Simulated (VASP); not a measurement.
# GaN (R3m) in VASP: relaxation of the atoms with PBEsol

Aim: the relaxation of the atoms of GaN with PBEsol.

Everything below comes from runs of VASP 6.6.1. Logs are shortened: lines on timing, memory, paths and dates and some standing lists are left out, and cuts for length are marked.

## Step 1: The cell of the first run

Symmetry: R3m, No. 160, trigonal system. Conventional cell: a = 3.173 Å, b = 3.173 Å, c = 7.830 Å, α = 90.00°, β = 90.00°, γ = 120.00°. Within 2.6 Å of Ga (site symmetry 3m) lie 4 N at 1.94 to 1.96 Å. N (site symmetry 3m) has 4 Ga at 1.94 to 1.96 Å within 2.6 Å.

## Step 2: Relaxation of the atoms, PBEsol, non-collinear spin, zero start, spin-orbit coupling (equal xy, yz and zx engineering shears of +0.5 %)

File INCAR:

```
ALGO = Normal
EDIFF = 1E-6
EDIFFG = -0.002
ENCUT = 520
GGA = PS
GGA_COMPAT = F
IBRION = 2
ISIF = 2
ISMEAR = 0
KPAR = 4
LASPH = T
LCHARG = F
LORBIT = 11
LORBMOM = T
LREAL = F
LSORBIT = T
LWAVE = F
MAGMOM = 0 0 0 0 0 0
NELM = 150
NSW = 50
PREC = Accurate
SIGMA = 0.01
```

File KPOINTS:

```
k-points
0
Gamma
  8 8 8
```

File POSCAR:

```
GaN
1.0
    0.0112456683      2.2547564993      2.2547564993
    2.2547564993      0.0112456683      2.2547564993
    2.2547564993      2.2547564993      0.0112456683
Ga N
1 1
Direct
    0.0000000000      0.0000000000      0.0000000000
    0.2500000000      0.2500000000      0.2500000000
```

Potentials or basis: VASP PAW PBE potentials, release 64 (Ga_d, N).

The run is started by

```
$ cat potpaw_PBE.64/Ga_d/POTCAR potpaw_PBE.64/N/POTCAR > POTCAR
$ mpirun -np 4 vasp_ncl > vasp.out
```

OUTCAR:

```text
EDIFF = 1E-6
   EDIFFG = -0.002
   ENCUT = 520
   GGA = PS
   IBRION = 2
   ISIF = 2
   ISMEAR = 0
   LASPH = T
   LORBIT = 11
   LREAL = F
   LSORBIT = T
   NELM = 150
   NSW = 50
   PREC = Accurate

 ion  position               nearest neighbor table
   1  0.000  0.000  0.000-   2 1.94   2 1.94   2 1.94   2 1.96
   2  0.250  0.250  0.250-   1 1.94   1 1.94   1 1.94   1 1.96

  LATTYP: Found a trigonal (rhomboedric) cell.
 ALAT       =     3.1887270512
 COS(alpha) =     0.5049812503

  Lattice vectors:

 A1 = (   0.0112456683,   2.2547564993,   2.2547564993)
 A2 = (   2.2547564993,   0.0112456683,   2.2547564993)
 A3 = (   2.2547564993,   2.2547564993,   0.0112456683)

Analysis of symmetry for initial positions (statically):
=====================================================================
 Subroutine PRICEL returns:
 Original cell was already a primitive cell.

 Routine SETGRP: Setting up the symmetry group for a
 trigonal (rhombohedral) supercell.

 Subroutine GETGRP returns: Found  6 space group operations
 (whereof  6 operations were pure point group operations)
 out of a pool of 12 trial point group operations.

The static configuration has the point symmetry C_3v.

Analysis of symmetry for dynamics (positions and initial velocities):
=====================================================================
 Subroutine PRICEL returns:
 Original cell was already a primitive cell.

 Routine SETGRP: Setting up the symmetry group for a
 trigonal (rhombohedral) supercell.

 Subroutine GETGRP returns: Found  6 space group operations
 (whereof  6 operations were pure point group operations)
 out of a pool of 12 trial point group operations.

The dynamic configuration has the point symmetry C_3v.

Analysis of structural, dynamic, and magnetic symmetry:
=====================================================================
 Subroutine PRICEL returns:
 Original cell was already a primitive cell.

 Routine SETGRP: Setting up the symmetry group for a
 trigonal (rhombohedral) supercell.

 Subroutine GETGRP returns: Found  6 space group operations
 (whereof  6 operations were pure point group operations)
 out of a pool of 12 trial point group operations.

The overall configuration has the point symmetry C_3v.

 Subroutine INISYM returns: Found  6 space group operations
 (whereof  6 operations are pure point group operations),
 and found     1 'primitive' translations

----------------------------------------------------------------------------------------

                                     Primitive cell

  volume of cell :      22.7545

  direct lattice vectors                    reciprocal lattice vectors
     0.011245668  2.254756499  2.254756499    -0.223419372  0.222310591  0.222310591
     2.254756499  0.011245668  2.254756499     0.222310591 -0.223419372  0.222310591
     2.254756499  2.254756499  0.011245668     0.222310591  0.222310591 -0.223419372

  length of vectors
     3.188727051  3.188727051  3.188727051     0.385694456  0.385694456  0.385694456

  position of ions in fractional coordinates (direct lattice)
     0.000000000  0.000000000  0.000000000
     0.250000000  0.250000000  0.250000000

  ion indices of the primitive-cell ions
   primitive index   ion index
                 1           1
                 2           2

----------------------------------------------------------------------------------------

 KPOINTS: k-points

Automatic generation of k-mesh.
 Grid dimensions read from file:
 generate k-points for:    8    8    8
[... 109 lines left out ...]

 Free energy of the ion-electron system (eV)
  ---------------------------------------------------
  ext. energy  EPLUGINS =         0.00000000
  ---------------------------------------------------
  free energy    TOTEN  =       -13.12652056 eV

  energy without entropy =      -13.12652056  energy(sigma->0) =      -13.12652056

------------------------ aborting loop because EDIFF is reached ----------------------------------------

  FORCE on cell =-STRESS in cart. coord.  units (eV):
  Direction    XX          YY          ZZ          XY          YZ          ZX
  --------------------------------------------------------------------------------------
  -------------------------------------------------------------------------------------
  Total       -0.0289240     -0.0289240     -0.0289240     -0.1351353     -0.1351353     -0.1351353
  in kB       -2.0365824     -2.0365824     -2.0365824     -9.5150614     -9.5150614     -9.5150614
  external PRESSURE =      -2.0365824 kB  Pullay stress =       0.0000000 kB
[... 63 lines left out ...]
--------------------------------------- Ionic step        3  -------------------------------------------

 number of electron      18.0000008 magnetization       0.0000000     -0.0000000      0.0000000

 Free energy of the ion-electron system (eV)
  ---------------------------------------------------
  ext. energy  EPLUGINS =         0.00000000
  ---------------------------------------------------
  free energy    TOTEN  =       -13.12671819 eV

  energy without entropy =      -13.12671819  energy(sigma->0) =      -13.12671819

 E-fermi :   5.2899     XC(G=0): -11.9332

 val. band max:        5.2336568484   @ k =   0.0000   0.0000   0.0000
 cond. band min:       6.9320441484   @ k =   0.0000   0.0000   0.0000
 fundamental gap:      1.6983873000
 Fermi energy:         5.2899225794

 k-point     1 :       0.0000    0.0000    0.0000
  band No.  band energies     occupation
      1     -10.7691      1.00000
      2     -10.7691      1.00000
      3      -8.3759      1.00000
      4      -8.3759      1.00000
      5      -8.3754      1.00000
      6      -8.3754      1.00000
[... 685 lines left out ...]
     25      17.5162      0.00000
     26      17.5198      0.00000

 [... further k-points ...]

------------------------ aborting loop because EDIFF is reached ----------------------------------------

  FORCE on cell =-STRESS in cart. coord.  units (eV):
  Direction    XX          YY          ZZ          XY          YZ          ZX
  --------------------------------------------------------------------------------------
  -------------------------------------------------------------------------------------
  Total       -0.0375373     -0.0375373     -0.0375373     -0.1086195     -0.1086195     -0.1086195
  in kB       -2.6430507     -2.6430507     -2.6430507     -7.6480516     -7.6480516     -7.6480516
  external PRESSURE =      -2.6430507 kB  Pullay stress =       0.0000000 kB
[... 17 lines left out ...]
  FREE ENERGIE OF THE ION-ELECTRON SYSTEM (eV)
  ---------------------------------------------------
  free  energy   TOTEN  =       -13.1267181874 eV

  energy  without entropy=      -13.1267181874  energy(sigma->0) =      -13.12671819

 reached required accuracy - stopping structural energy minimisation

 orbital moment (x)

 # of ion     p       d       tot
 ----------------------------------------
  1        -0.000   0.000  -0.000
  2         0.000   0.000   0.000
 ----------------------------------------
           -0.000   0.000  -0.000

 orbital moment (y)

 # of ion     p       d       tot
 ----------------------------------------
  1         0.000  -0.000   0.000
  2         0.000   0.000   0.000
 ----------------------------------------
            0.000  -0.000   0.000

 orbital moment (z)

 # of ion     p       d       tot
 ----------------------------------------
  1         0.000  -0.000  -0.000
  2         0.000   0.000   0.000
 ----------------------------------------
            0.000  -0.000  -0.000

 Spin-Orbit-Coupling matrix elements

 Ion:    1  E_soc:     -0.0109110
 l=   1
     0.0000000    -0.0009890    -0.0009890
    -0.0009890     0.0000000    -0.0009890
    -0.0009890    -0.0009890     0.0000000
 l=   2
     0.0000000    -0.0001730     0.0000000    -0.0001730    -0.0006565
    -0.0001730     0.0000000    -0.0004924    -0.0001730    -0.0001641
     0.0000000    -0.0004924     0.0000000    -0.0004924     0.0000000
    -0.0001730    -0.0001730    -0.0004924     0.0000000    -0.0001641
    -0.0006565    -0.0001641     0.0000000    -0.0001641     0.0000000
 l=   3
     0.0000000     0.0000000     0.0000000     0.0000000     0.0000000     0.0000000     0.0000000
     0.0000000     0.0000000     0.0000000     0.0000000     0.0000000     0.0000000     0.0000000
     0.0000000     0.0000000     0.0000000     0.0000000     0.0000000     0.0000000     0.0000000
     0.0000000     0.0000000     0.0000000     0.0000000     0.0000000     0.0000000     0.0000000
     0.0000000     0.0000000     0.0000000     0.0000000     0.0000000     0.0000000     0.0000000
     0.0000000     0.0000000     0.0000000     0.0000000     0.0000000     0.0000000     0.0000000
     0.0000000     0.0000000     0.0000000     0.0000000     0.0000000     0.0000000     0.0000000

 Ion:    2  E_soc:     -0.0000954
 l=   1
     0.0000000    -0.0000159    -0.0000159
    -0.0000159     0.0000000    -0.0000159
    -0.0000159    -0.0000159     0.0000000
 l=   2
     0.0000000     0.0000000     0.0000000     0.0000000     0.0000000
     0.0000000     0.0000000     0.0000000     0.0000000     0.0000000
     0.0000000     0.0000000     0.0000000     0.0000000     0.0000000
     0.0000000     0.0000000     0.0000000     0.0000000     0.0000000
     0.0000000     0.0000000     0.0000000     0.0000000     0.0000000
 l=   3
     0.0000000     0.0000000     0.0000000     0.0000000     0.0000000     0.0000000     0.0000000
     0.0000000     0.0000000     0.0000000     0.0000000     0.0000000     0.0000000     0.0000000
     0.0000000     0.0000000     0.0000000     0.0000000     0.0000000     0.0000000     0.0000000
     0.0000000     0.0000000     0.0000000     0.0000000     0.0000000     0.0000000     0.0000000
     0.0000000     0.0000000     0.0000000     0.0000000     0.0000000     0.0000000     0.0000000
     0.0000000     0.0000000     0.0000000     0.0000000     0.0000000     0.0000000     0.0000000
     0.0000000     0.0000000     0.0000000     0.0000000     0.0000000     0.0000000     0.0000000

 total charge

# of ion       s       p       d       tot
------------------------------------------
    1        0.793   0.911  10.182  11.886
    2        1.217   2.508   0.000   3.725
--------------------------------------------------
tot          2.010   3.419  10.182  15.611

 magnetization (x)

# of ion       s       p       d       tot
------------------------------------------
    1        0.000  -0.000   0.000  -0.000
    2       -0.000  -0.000   0.000  -0.000
--------------------------------------------------
tot         -0.000  -0.000   0.000  -0.000

 magnetization (y)

# of ion       s       p       d       tot
------------------------------------------
    1        0.000   0.000  -0.000  -0.000
    2        0.000   0.000   0.000   0.000
--------------------------------------------------
tot          0.000   0.000  -0.000   0.000

 magnetization (z)

# of ion       s       p       d       tot
------------------------------------------
    1        0.000   0.000   0.000   0.000
    2       -0.000  -0.000   0.000  -0.000
--------------------------------------------------
tot         -0.000   0.000   0.000  -0.000
```

Wall time 1.7 min (4 MPI ranks of Oxide Virtual Turin-like, shared host); peak memory 0.25 GiB.

Results:

```
Free energy                                           : -13.1267 eV
Energy gained by relaxing                             : 0.1 meV/atom
Ionic steps                                           : 3
Pressure after relaxing                               : -0.3 GPa
Net moment                                            : 0.00 μB per cell
Valence electrons inside the program's atomic spheres : Ga 11.89; N 3.73
```

The path:
```csv
step,energy change (eV),largest force (eV/Å),pressure (GPa)
1,0.0000,0.0684,-0.20
2,-0.0002,0.0101,-0.27
3,-0.0002,0.0010,-0.26
```

Final structure:
```
Ga N
1.0
     0.01125    2.25476    2.25476
     2.25476    0.01125    2.25476
     2.25476    2.25476    0.01125
Ga N
1 1
Direct
  0.00037 0.00037 0.00037
  0.24963 0.24963 0.24963
```

Moments on the atoms (μB; x, y, z):
```
Ga  0.00 0.00 0.00
N   0.00 0.00 0.00
```

Caveat: the cell differs from its parent crystal (equal xy, yz and zx engineering shears of +0.5 %); the PAW data sets were made with another functional, which shifts forces and pressure a little.
